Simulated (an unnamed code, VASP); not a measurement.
## One calculation of Al3InAs4, two programs

```xyz
8
Lattice="5.5162 0.0000 0.0000 0.0000 5.5162 0.0000 0.0000 0.0000 5.5162" Properties=species:S:1:pos:R:3 pbc="T T T"
Al    2.7581    0.0000    0.0000
Al    0.0000    0.0000    2.7581
Al    0.0000    2.7581    0.0000
In    2.7581    2.7581    2.7581
As    4.1371    1.3790    4.1371
As    4.1371    4.1371    1.3790
As    1.3790    1.3790    1.3790
As    1.3790    4.1371    4.1371
```

Alike in both runs: task relaxation of cell and atoms; functional PBE; k mesh 4 × 4 × 4; occupations gaussian, width 0.1 eV; no spin polarisation.

```csv
,VASP,unnamed code
version,VASP 6.6.1,unnamed code
potentials or method,"VASP PAW PBE potentials, release 64 (Al, In_d, As), cutoff 600 eV","scalar-relativistic, plane waves, PAW"
valence electrons in the cell,42,82
```

|  | VASP | unnamed code | unnamed code less VASP |
| --- | --- | --- | --- |
| gap on the k mesh at the Fermi level, each at its own relaxed structure (eV) | 1.13 | 1.19 | +0.063 |
| relaxed volume (Å³/atom) | 24.95 | 24.71 | -0.234 |
| relaxed cell length with the largest relative difference (Å) | 5.844 | 5.825 | -0.0183 |

VASP's potentials hold 42 valence electrons a cell and the unnamed code's 82, so a difference there can come from the potentials and not from the codes.

Noted on VASP's run: the volume moved by over 15 %.

Cost of the runs:

- unnamed code: 32 s of wall time on 1 thread of an Intel Xeon Platinum 8259CL (Skylake/Cascade Lake), started by `dft run input.yaml --threads 1 --pin off --max-ram 2560MiB --backend cpu --events-out ev --progress --plain --runs-dir out`.

Each time is that of a single run on a shared host, so it is rough. The unnamed code's time covers its whole relaxation, of 4 steps. The unnamed code was a development build. These times show the scale of the cost.
